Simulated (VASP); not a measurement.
Input of a VASP 6.6.1 run:

The input INCAR:

```
SYSTEM = MgZrH4
ALGO     = Normal         ! electronic algorithm
EDIFF    = 1E-6           ! SCF threshold, eV
ENCUT    = 600            ! plane-wave cutoff, eV
GGA      = PE             ! functional
GGA_COMPAT= .FALSE.      
ISIF     = 2              ! what is computed and relaxed
ISMEAR   = 0              ! smearing method
LASPH    = .TRUE.         ! aspherical terms in the spheres
LCHARG   = .TRUE.         ! write CHGCAR
LELF     = .TRUE.         ! ELF
LREAL    = .FALSE.        ! projectors in reciprocal space
LVHAR    = .TRUE.       
LWAVE    = .FALSE.        ! write WAVECAR
NBANDS   = 18             ! bands
NELM     = 120            ! most SCF steps
PREC     = Accurate       ! precision mode
SIGMA    = 0.15           ! smearing width, eV
```

File KPOINTS:

```
k-points
0
G
  3 3 3
  0 0 0
```

File POSCAR:

```
MgZrH4
1.0
    4.3284085276      0.0000000000      0.0000000000
    0.0000000000      4.3284085276      0.0000000000
    0.0000000000      0.0000000000      3.5744110255
Mg Zr H
1 1 4
Direct
    0.5000000000      0.5000000000      0.5000000000
    0.0000000000      0.0000000000      0.5000000000
    0.5000000000      0.5000000000      0.0000000000
    0.0000000000      0.5000000000      0.0000000000
    0.5000000000      0.0000000000      0.0000000000
    0.0000000000      0.0000000000      0.0000000000
```

Potentials or basis: VASP PAW PBE potentials, release 64 (Mg, Zr_sv, H).

Command:

```bash
$ cat potpaw_PBE.64/Mg/POTCAR potpaw_PBE.64/Zr_sv/POTCAR potpaw_PBE.64/H/POTCAR > POTCAR
$ mpirun -np 1 vasp_std > vasp.out
```

Task: Estimate the band gap on the k mesh.

Result: Zero (bands 9 and 10 overlap by 0.64 eV).

Task: Predict the pressure.

Result: 0.1 GPa.

Stress tensor (GPa, compression positive):
```
 0.21  0.00  0.00
 0.00  0.21  0.00
 0.00  0.00 -0.12
```

Caveat: the k points lie up to 0.59 Å⁻¹ apart, too coarse for converged energies and pressures of a metal.

The PBE single point behind this (6 atoms in its input) needed 10 s (wall time) on one MPI rank of AMD EPYC 7R13 (Zen 3). The host was shared with other jobs.
